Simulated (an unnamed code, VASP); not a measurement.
## Two plane-wave programs on GdN

```xyz
2
Lattice="0.0000 2.4002 2.4002 2.4002 0.0000 2.4002 2.4002 2.4002 0.0000" Properties=species:S:1:pos:R:3 pbc="T T T"
Gd    0.0000    0.0000    0.0000
N     2.4002    2.4002    2.4002
```

Alike in both runs: task relaxation of cell and atoms; functional PBE; k mesh 15 × 15 × 15; occupations fermi-dirac, width 0.05 eV; collinear spin.

```csv
,VASP,unnamed code
version,VASP 6.6.1,unnamed code
potentials or method,"VASP PAW PBE potentials, release 64 (Gd, N)","PAW with the unnamed code's default frozen-core files, scalar-relativistic"
plane-wave cutoff (eV),600,420
valence electrons in the cell,23,23
```

The unnamed code gave:

* net moment per atom (μB): 3.50
* size of the moment on the site where the two differ most (μB): 6.86
* relaxed volume (Å³/atom): 15.47
* relaxed length of the cell vector where the two differ most in proportion (Å): 3.524

What did VASP give for the same quantities?

net moment per atom (μB): 3.50; size of the moment on the site where the two differ most (μB): 6.80; relaxed volume (Å³/atom): 15.49; relaxed length of the cell vector where the two differ most in proportion (Å): 3.525.

Site moments also hang on the region over which each program counts them.

Neither program's run includes spin-orbit coupling.
